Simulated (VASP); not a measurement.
# Zn25O23 (a cell with a defect) in VASP: a series of runs, part 2 of 2

VASP 6.6.1.

## Step 3: Relaxation of the atoms, PBE

File INCAR:

```
  ALGO = Normal
  EDIFF = 1E-7
  EDIFFG = -0.025
  ENCUT = 520
  GGA = PE
  IBRION = 2
  ISIF = 2
  ISMEAR = 0
  LASPH = T
  LCHARG = F
  LREAL = Auto
  LUSENCCL = F
  LWAVE = F
  NELECT = 440.0
  NELM = 80
  NSW = 65
  PREC = Accurate
  SIGMA = 0.01
```

File KPOINTS:

```
Automatic mesh
0
Gamma
  2 2 2
  0.5 0.5 0.5
```

File POSCAR:

```
Zn25O23
1.0
   -3.2793907958      5.6800714764      5.2932332175
   -3.2793907959     -5.6800714763      5.2932332175
    6.5587815918     -0.0000000001      5.2932332175
Zn O
25 23
Direct
    0.3072870168      0.6406203501      0.4739536835
    0.6602369192      0.5004824018      0.3299606430
    0.0150867819      0.8333857493      0.6692573822
    0.1671490685      0.4966273097      0.8269035858
    0.5000524159      0.8359240489      0.1817534485
    0.1632939764     -0.0064297475      0.3338157352
    0.5025907156      0.3484201152      0.6667190826
    0.8411591036      0.6646306397     -0.0000379016
    0.8332954317      0.1744924370      0.4979639730
    0.3312973063      0.1666287651      0.0078257703
    0.6624193581     -0.0042473086      0.8290860247
   -0.0036290749      0.3297042584      0.1630375917
    0.3272560133      0.4889311057      0.1593158552
    0.6670883282      0.3269156456      0.0036503277
   -0.0073508115      0.6605893466      0.3222644390
    0.1555977724      0.3259825219      0.4939226799
    0.5128603056      0.6558405894      0.8800489301
    0.1734491822      0.8337504329     -0.0002712596
    0.5004170996      0.1663954071      0.3401158488
    0.8330620738      0.5067825155      0.6670837663
    0.8369836610      0.0004216616      0.1602489790
    0.3225072561      0.0467155968      0.6795269722
    0.7133822634      0.8461936389      0.4891739227
   -0.0064176877      0.1703169944      0.8337549949
    0.4543956553      0.7877289886      0.6210623219
    0.7897938241      0.6237852592      0.4561252283
    0.1298822397      0.9664208276      0.7966032363
    0.2904519259      0.6227918950      0.9564604907
    0.6330874943      0.9632699030      0.2965489064
    0.2894585616      0.1231271574      0.4571185926
    0.6299365696      0.4632155731      0.7997541609
    0.9647102548      0.7950548728      0.1208895938
    0.9542229271      0.2980435881      0.6283882061
    0.4617215394      0.2875562604      0.1313769215
    0.7907081131      0.1240414464      0.9573747798
    0.1230483492      0.4563816825      0.2897150158
    0.4555089944      0.6182533977      0.2759325325
    0.7922882666      0.4594582889      0.1256306401
    0.1092658658      0.7888423277      0.4515867311
    0.2849200644      0.4425991991      0.6221756610
    0.6353874351      0.7986442471      0.9778170273
    0.2953775416      0.9584199872      0.1292697121
    0.6250866539      0.2959363787      0.4620442083
    0.9626030454      0.6287108750      0.7917533205
    0.9589639734      0.1256215999      0.2927916223
    0.4653109137      0.1444836940      0.8020541018
    0.8111503606      0.9687207685      0.6319775804
    0.1261249556      0.2922973068      0.9589549333
```

Potentials or basis: VASP PAW PBE potentials, release 64 (Zn, O).

Run with:

```
cat potpaw_PBE.64/Zn/POTCAR potpaw_PBE.64/O/POTCAR > POTCAR
mpirun -np 1 vasp_std > vasp.out
```

Wall time 11 min (1 × NVIDIA H100 80GB with 1 thread of AMD EPYC 7R13 (Zen 3), shared host); peak memory 1.6 GiB.

The run converged. Its results:

```yaml
Free_energy: -197.4399 eV
Energy_gained_by_relaxing: 2.6 meV/atom
Ionic_steps: 12
Largest_force_after_relaxing: 0.020 eV/Å
```

Forces in eV/Å, atoms in the order of the input:
```
Zn   0.000  0.000  0.014
Zn  -0.010  0.016 -0.001
Zn  -0.004 -0.013  0.013
Zn   0.019  0.001 -0.001
Zn  -0.009  0.009  0.013
Zn  -0.009 -0.017 -0.001
Zn   0.013  0.003  0.013
Zn   0.009  0.007 -0.003
Zn  -0.010  0.004 -0.003
Zn   0.002 -0.011 -0.003
Zn   0.000  0.000  0.020
Zn   0.000  0.000 -0.016
Zn   0.001 -0.007 -0.005
Zn  -0.011 -0.006 -0.008
Zn   0.006  0.004 -0.005
Zn  -0.007  0.003 -0.005
Zn   0.010 -0.004  0.008
Zn   0.007  0.001 -0.003
Zn  -0.002 -0.007 -0.003
Zn  -0.005  0.005 -0.003
Zn   0.010 -0.006 -0.008
Zn  -0.009 -0.007  0.008
Zn  -0.001  0.011  0.008
Zn   0.000  0.012 -0.008
Zn   0.000  0.000  0.016
O    0.002  0.003 -0.006
O    0.007  0.010  0.004
O    0.002 -0.003 -0.006
O    0.005 -0.011  0.004
O   -0.003  0.000 -0.006
O   -0.012  0.001  0.004
O    0.009  0.010  0.002
O   -0.013  0.003  0.002
O    0.004 -0.013  0.002
O    0.000  0.000  0.010
O    0.000  0.000 -0.010
O   -0.005  0.006 -0.013
O   -0.009  0.001 -0.007
O   -0.002 -0.007 -0.013
O    0.007  0.002 -0.013
O   -0.002  0.002  0.007
O   -0.001  0.003  0.002
O    0.003 -0.001  0.002
O   -0.002 -0.002  0.002
O    0.004 -0.009 -0.007
O    0.003  0.001  0.007
O   -0.001 -0.003  0.007
O    0.006  0.008 -0.007
```

The path:
```
step  energy change (eV)  largest force (eV/Å)  pressure (GPa)
   1              0.0000                0.4863           10.07
   2             -0.0700                0.2729            9.93
   3             -0.0868                0.1702            9.85
   4             -0.1006                0.0722            9.80
   5             -0.1034                0.0812            9.76
   6             -0.1086                0.0480            9.74
   7             -0.1118                0.0767            9.70
   8             -0.1162                0.0616            9.67
   9             -0.1182                0.0543            9.62
  10             -0.1211                0.0348            9.56
  11             -0.1213                0.0359            9.54
  12             -0.1226                0.0196            9.54
```

Final structure:
```
CELL_PARAMETERS angstrom
-3.27939 5.68007 5.29323
-3.27939 -5.68007 5.29323
6.55878 0.00000 5.29323
ATOMIC_POSITIONS crystal
Zn 0.31086 0.64419 0.47752
Zn 0.65802 0.50239 0.33105
Zn 0.02109 0.83308 0.66847
Zn 0.16906 0.49771 0.82468
Zn 0.49975 0.83514 0.18776
Zn 0.16438 0.99135 0.33572
Zn 0.50180 0.35443 0.66641
Zn 0.84073 0.66362 0.99959
Zn 0.83292 0.17406 0.49696
Zn 0.33029 0.16625 0.00740
Zn 0.65793 0.99126 0.82459
Zn 0.99523 0.32856 0.16189
Zn 0.32662 0.48612 0.15894
Zn 0.66526 0.32452 0.00439
Zn 0.99228 0.65996 0.31946
Zn 0.15279 0.32561 0.49329
Zn 0.51301 0.66284 0.87651
Zn 0.17702 0.83352 0.99681
Zn 0.50018 0.16348 0.34369
Zn 0.83015 0.51036 0.66685
Zn 0.83773 0.99860 0.15785
Zn 0.32951 0.04317 0.67968
Zn 0.70984 0.84634 0.49617
Zn 0.99119 0.17106 0.83193
Zn 0.45481 0.78814 0.62147
O 0.79117 0.62369 0.45391
O 0.13033 0.97012 0.79740
O 0.29036 0.62057 0.95783
O 0.63679 0.96407 0.29699
O 0.28724 0.12450 0.45702
O 0.63074 0.46366 0.80346
O 0.96745 0.79467 0.11754
O 0.95088 0.30078 0.62801
O 0.46134 0.28421 0.13412
O 0.78896 0.12229 0.95563
O 0.12128 0.45461 0.28795
O 0.45389 0.61553 0.27280
O 0.79106 0.45826 0.12632
O 0.10613 0.78722 0.44886
O 0.28219 0.43947 0.62055
O 0.63712 0.79975 0.98482
O 0.29578 0.95837 0.12982
O 0.62503 0.29648 0.46244
O 0.96315 0.62911 0.79170
O 0.95966 0.12439 0.29160
O 0.46642 0.15149 0.80379
O 0.81816 0.97046 0.63308
O 0.12493 0.29299 0.95773
```

Levels at points of the mesh, in eV from the Fermi level:
| k point | band 215 | band 216 | band 217 | band 218 | band 219 | band 220 | band 221 | band 222 | band 223 | band 224 |
| --- | --- | --- | --- | --- | --- | --- | --- | --- | --- | --- |
| (0.25, 0.25, 0.25) | -3.02 | -2.70 | -2.63 | -2.60 | -0.77 | 0.01 | 0.11 | 0.33 | 1.59 | 1.70 |

Caveat: the k points lie up to 0.38 Å⁻¹ apart; the cell carries a net charge on a neutralising background, which shifts energy and pressure; the cell is charged against a uniform background, so pressure and absolute levels hang on convention.

## Step 4: Relaxation of the atoms, PBE

File INCAR:

```
PREC     = Accurate       # precision mode
ENCUT    = 520            # plane-wave cutoff, eV
EDIFF    = 1E-6           # SCF threshold, eV
ISMEAR   = 0              # smearing method
SIGMA    = 0.01           # smearing width, eV
LREAL    = Auto         
LASPH    = T              # aspherical terms in the spheres
NELM     = 100            # most SCF steps
ALGO     = Normal         # electronic algorithm
ISIF     = 2              # what is computed and relaxed
LWAVE    = F              # write WAVECAR
LCHARG   = F              # write CHGCAR
GGA      = PE             # functional
IBRION   = 2              # ionic algorithm
NSW      = 65             # ionic steps
EDIFFG   = -0.025         # ionic threshold
LUSENCCL = F
```

KPOINTS is that of step 3.

File POSCAR:

```
Zn25O23
1.0
   -3.2793907958      5.6800714764      5.2932332175
   -3.2793907959     -5.6800714763      5.2932332175
    6.5587815918     -0.0000000001      5.2932332175
Zn O
25 23
Direct
    0.3335348034      0.6668681368      0.5002014701
    0.6668681368      0.5002014701      0.3335348034
    0.0002014701      0.8335348034      0.6668681368
    0.1668681368      0.5002014701      0.8335348034
    0.5002014701      0.8335348034      0.1668681368
    0.1668681368      0.0002014701      0.3335348034
    0.5002014701      0.3335348034      0.6668681368
    0.8335348034      0.6668681368      0.0002014701
    0.8335348034      0.1668681368      0.5002014701
    0.3335348034      0.1668681368      0.0002014701
    0.6668681368      0.0002014701      0.8335348034
    0.0002014701      0.3335348034      0.1668681368
    0.3335348034      0.5002014701      0.1668681368
    0.6668681368      0.3335348034      0.0002014701
    0.0002014701      0.6668681368      0.3335348034
    0.1668681368      0.3335348034      0.5002014701
    0.5002014701      0.6668681368      0.8335348034
    0.1668681368      0.8335348034      0.0002014701
    0.5002014701      0.1668681368      0.3335348034
    0.8335348034      0.5002014701      0.6668681368
    0.8335348034      0.0002014701      0.1668681368
    0.3335348034      0.0002014701      0.6668681368
    0.6668681368      0.8335348034      0.5002014701
    0.0002014701      0.1668681368      0.8335348034
    0.4599018632      0.7932351966      0.6265685299
    0.7932351966      0.6265685299      0.4599018632
    0.1265685299      0.9599018632      0.7932351966
    0.2932351966      0.6265685299      0.9599018632
    0.6265685299      0.9599018632      0.2932351966
    0.2932351966      0.1265685299      0.4599018632
    0.6265685299      0.4599018632      0.7932351966
    0.9599018632      0.7932351966      0.1265685299
    0.9599018632      0.2932351966      0.6265685299
    0.4599018632      0.2932351966      0.1265685299
    0.7932351966      0.1265685299      0.9599018632
    0.1265685299      0.4599018632      0.2932351966
    0.4599018632      0.6265685299      0.2932351966
    0.7932351966      0.4599018632      0.1265685299
    0.1265685299      0.7932351966      0.4599018632
    0.2932351966      0.4599018632      0.6265685299
    0.6265685299      0.7932351966      0.9599018632
    0.2932351966      0.9599018632      0.1265685299
    0.6265685299      0.2932351966      0.4599018632
    0.9599018632      0.6265685299      0.7932351966
    0.9599018632      0.1265685299      0.2932351966
    0.4599018632      0.1265685299      0.7932351966
    0.7932351966      0.9599018632      0.6265685299
    0.1265685299      0.2932351966      0.9599018632
```

Run with:

```
cat potpaw_PBE.64/Zn/POTCAR potpaw_PBE.64/O/POTCAR > POTCAR
mpirun -np 1 vasp_std > vasp.out
```

Run time: 50 min. Hardware: 1 × NVIDIA H100 80GB with 1 thread of AMD EPYC 7R13 (Zen 3), shared host; peak memory 1.6 GiB.

It converged, with:

| Item | Value |
| --- | --- |
| Free energy | -204.0257 eV |
| Energy gained by relaxing | 79.6 meV/atom |
| Ionic steps | 50 |
| Pressure after relaxing | 5.0 GPa |
| Largest force after relaxing | 0.020 eV/Å |
| Band gap on the k mesh | 0.59 eV |

Forces on the atoms (eV/Å):
```
Zn   0.000  0.000  0.018
Zn   0.006  0.009 -0.004
Zn  -0.003 -0.010 -0.005
Zn   0.005 -0.010 -0.004
Zn  -0.007  0.008 -0.005
Zn  -0.011  0.001 -0.004
Zn   0.010  0.002 -0.005
Zn  -0.002  0.005 -0.003
Zn  -0.003 -0.004 -0.003
Zn   0.005  0.000 -0.003
Zn   0.000  0.000  0.001
Zn   0.000  0.000  0.011
Zn   0.000  0.010  0.010
Zn   0.002 -0.003  0.002
Zn  -0.008 -0.005  0.010
Zn   0.009 -0.005  0.010
Zn  -0.020 -0.004 -0.002
Zn   0.001  0.000 -0.001
Zn  -0.001 -0.001 -0.001
Zn   0.000  0.001 -0.001
Zn   0.001  0.003  0.002
Zn   0.007  0.019 -0.002
Zn   0.013 -0.015 -0.002
Zn  -0.003  0.000  0.002
Zn   0.000  0.000  0.000
O   -0.004 -0.006  0.001
O    0.001 -0.003 -0.005
O   -0.003  0.006  0.001
O   -0.003  0.000 -0.005
O    0.007  0.000  0.001
O    0.002  0.002 -0.005
O   -0.002 -0.004 -0.003
O    0.005  0.000 -0.003
O   -0.003  0.004 -0.003
O    0.000  0.000 -0.011
O    0.000  0.000 -0.019
O    0.008  0.004  0.011
O   -0.003  0.005 -0.001
O   -0.007  0.005  0.011
O   -0.001 -0.008  0.011
O   -0.007  0.007 -0.001
O   -0.004 -0.002  0.002
O    0.000  0.005  0.002
O    0.004 -0.003  0.002
O   -0.003 -0.005 -0.001
O    0.010  0.002 -0.001
O   -0.003 -0.009 -0.001
O    0.005  0.000 -0.001
```

Stress tensor (GPa, compression positive):
```
4.84 0.00 0.00
0.00 4.84 0.00
0.00 0.00 5.46
```

The path:
```
step  energy change (eV)  largest force (eV/Å)  pressure (GPa)
   1              0.0000                5.7743            5.93
   3             -3.3991                0.5921            5.54
   5             -3.4665                0.7539            5.77
   7             -3.7134                0.2879            5.38
   9             -3.7562                0.1198            5.43
  11             -3.7741                0.1076            5.46
  13             -3.7842                0.0875            5.43
  15             -3.7891                0.0418            5.43
  17             -3.7911                0.0462            5.43
  19             -3.7923                0.0402            5.42
  21             -3.7944                0.0391            5.41
  23             -3.7954                0.0349            5.40
  25             -3.7962                0.0291            5.41
  27             -3.7973                0.0643            5.41
  29             -3.7977                0.0477            5.40
  31             -3.7996                0.0420            5.41
  33             -3.7999                0.0539            5.41
  35             -3.8020                0.0444            5.38
  37             -3.8046                0.0639            5.35
  39             -3.8058                0.0769            5.32
  41             -3.8083                0.0812            5.22
  43             -3.8109                0.0851            5.17
  45             -3.8155                0.0785            5.07
  47             -3.8197                0.0351            5.06
  49             -3.8206                0.0344            5.05
  50             -3.8215                0.0204            5.05
```

Final structure:
```xyz
48
Lattice="-3.2794 5.6801 5.2932 -3.2794 -5.6801 5.2932 6.5588 0.0000 5.2932" Properties=species:S:1:pos:R:3 pbc="T T T"
Zn    0.0000   -1.8934    7.0388
Zn   -1.6274    0.9322    7.9103
Zn    1.6360   -4.7028    8.0161
Zn    3.2607   -1.8967    7.9103
Zn   -3.2510   -1.9055    8.0161
Zn   -1.6333   -4.7155    7.9103
Zn    1.6150    0.9282    8.0161
Zn    1.6102    0.9614   13.2728
Zn    0.0020    3.7539    7.9796
Zn   -1.6122    0.9649    2.6864
Zn    3.2794    3.7867    7.9894
Zn    0.0000   -1.8934    2.6988
Zn   -1.7227   -0.8828    5.1637
Zn   -3.2651    1.9344    5.3632
Zn   -3.2932    1.7896   10.4569
Zn    1.7365   -0.9067    5.1637
Zn    1.8549   -0.8310   10.7661
Zn   -3.2904   -3.7817    5.3373
Zn    0.0099    1.9004    5.3373
Zn    0.0012    1.8813   10.6306
Zn   -1.6824    4.7253    5.3632
Zn    3.2720    1.6491    5.4728
Zn   -1.8475   -0.8181   10.7661
Zn    4.9475   -0.9796    5.3632
Zn    0.0000   -1.8934    9.5012
O    -1.6042    0.9304    9.9188
O     1.6380   -4.7580   10.0060
O     3.2475   -1.9160    9.9188
O    -3.2998   -1.8796   10.0060
O     1.6361    0.9856    4.6256
O     1.6619    0.9575   10.0060
O    -4.9704    0.9182    9.9707
O     0.0503    3.7565    9.9707
O    -1.6387    1.0053    4.6775
O     3.2794    3.7867    9.9812
O     0.0000   -1.8934    4.7849
O    -1.7001   -0.9342    7.2182
O    -3.2902    1.8958    7.3692
O     0.0194   -3.8453    7.2182
O     1.6807   -0.9006    7.2182
O     1.6538   -0.9539   12.6837
O    -3.2755   -3.7651    7.3258
O     0.0168    1.8792    7.3258
O    -0.0207    1.8859   12.6190
O    -1.6364    4.7228    7.3692
O     3.2661    1.8847    7.3905
O    -1.6405   -0.9309   12.6837
O     4.9266   -0.9385    7.3692
```

Levels at points of the mesh, in eV from the valence-band top:
```csv
k point,band 217,band 218,band 219,band 220,band 221,band 222
"(0.25, 0.25, 0.25)",-2.06,-2.04,-0.07,0.67,0.78,1.16
```
